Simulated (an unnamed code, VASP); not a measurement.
## One calculation of WC, two programs

```
W C
1.0
     0.00014   -0.00010    2.84315
     2.92189   -0.00025    0.00012
    -0.00042    5.06710   -0.00011
W C
2 2
Cartesian
  1.4609 2.5332 2.8432
  -0.0001 -0.0001 0.0001
  1.4611 0.8445 1.4215
  2.9216 3.3779 1.4216
```

Change from the starting cell: cell x2, atoms moved at random (sigma 0.15 Å) and cell strained at random (1.5 %), then relaxed without symmetry.

Alike in both runs: functional PBE; k mesh 8 × 8 × 4; occupations gaussian, width 0.2 eV; no spin polarisation.

The unnamed code relaxed the structure, and its values are those at the end. VASP's run is a single point on that final structure, the one shown.

|  | VASP | unnamed code |
| --- | --- | --- |
| version | VASP 6.6.1 | unnamed code |
| potentials or method | VASP PAW PBE potentials, release 64 (W_sv, C_h) | scalar-relativistic, plane waves, PAW |
| plane-wave cutoff (eV) | 1300 | 420 |
| valence electrons in the cell | 36 | 36 |

```csv
,VASP,unnamed code,unnamed code less VASP
gap on the k mesh at the Fermi level (eV),none,none,-
pressure (GPa),1.1,0.1,-1.01
rms of the force components (eV/Å),0.005,0.005,+0.0001
```

A gap of «none» marks a metal or a gap that the smearing closes. The functional is the same, so the differences come from potentials, cutoffs and numerics.

Neither program's run includes spin-orbit coupling.

Time and hardware:

|  | unnamed code | VASP |
| --- | --- | --- |
| wall time | 112 s | not given |
| run on | 1 thread | 1 core |
| processor | AMD EPYC (Zen 3) | Intel Xeon Platinum 8259CL (Skylake/Cascade Lake) |
| launch command | `dft run input.yaml --threads 1 --pin off --max-ram 2560MiB --backend cpu --events-out ev --progress --plain --runs-dir out` | `mpirun -np 1 vasp_std > vasp.out` |

Each time is that of a single run on a shared host, so it is rough. The unnamed code's time covers its whole relaxation, of 5 steps. The unnamed code was a development build. These times show the scale of the cost.
